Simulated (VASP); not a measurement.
Here is a VASP 6.6.1 calculation.

INCAR

```
SYSTEM = InSb
ALGO     = Normal         ! electronic algorithm
DIPOL    = 0.5 0.5 0.378
EDIFF    = 1E-6           ! SCF threshold, eV
ENCUT    = 400            ! plane-wave cutoff, eV
GGA      = PE             ! functional
GGA_COMPAT= .FALSE.      
IDIPOL   = 3            
ISIF     = 2              ! what is computed and relaxed
ISMEAR   = 0              ! smearing method
IVDW     = 12             ! dispersion correction
LASPH    = .TRUE.         ! aspherical terms in the spheres
LCHARG   = .FALSE.        ! write CHGCAR
LDIPOL   = .TRUE.       
LREAL    = .FALSE.        ! projectors in reciprocal space
LWAVE    = .FALSE.        ! write WAVECAR
NBANDS   = 26             ! bands
NELM     = 120            ! most SCF steps
NELMDL   = -8           
PREC     = Accurate       ! precision mode
SIGMA    = 0.05           ! smearing width, eV
```

Contents of KPOINTS:

```
k-points
0
G
  6 6 1
  0 0 0
```

Contents of POSCAR:

```
InSb
1.0
    4.6453220953      0.0000000000      0.0000000000
   -2.3226610477      4.0229669433      0.0000000000
    0.0000000000      0.0000000000     19.0491157136
In Sb
2 2
Direct
    0.3333333333      0.6666666667      0.2768925307
    0.2222222222      1.1111111111      0.5196627425
    0.6666666667      0.3333333333      0.2362314381
    0.5555555556      0.7777777778      0.4790016499
```

Potentials or basis: VASP PAW PBE potentials, release 64 (In_d, Sb).

Run with:

```console
$ cat potpaw_PBE.64/In_d/POTCAR potpaw_PBE.64/Sb/POTCAR > POTCAR
$ mpirun -np 1 vasp_std > vasp.out
```

Q: Estimate the dispersion energy per atom.

A: -0.193 eV.

Q: Predict the band gap on the k mesh.

A: 0.08 eV.

Q: Predict the largest force.

A: 0.297 eV/Å.

Forces in eV/Å, atoms in the order of the input:
```
In   0.025  0.015  0.295
In   0.030  0.018 -0.033
Sb   0.031  0.018 -0.015
Sb  -0.087 -0.050 -0.248
```

Caveat: the cell differs from its parent crystal (layers slid over each other); semilocal functionals underestimate gaps, and a narrow one can read as zero; spin-orbit coupling is left out, which moves the levels of the heavy elements.

Cost: the PBE+D3(BJ) single point behind this (4 atoms in its input) took 2.9 min of wall time on one MPI rank of Intel Xeon 8481C. The host was shared, so the time is rough.
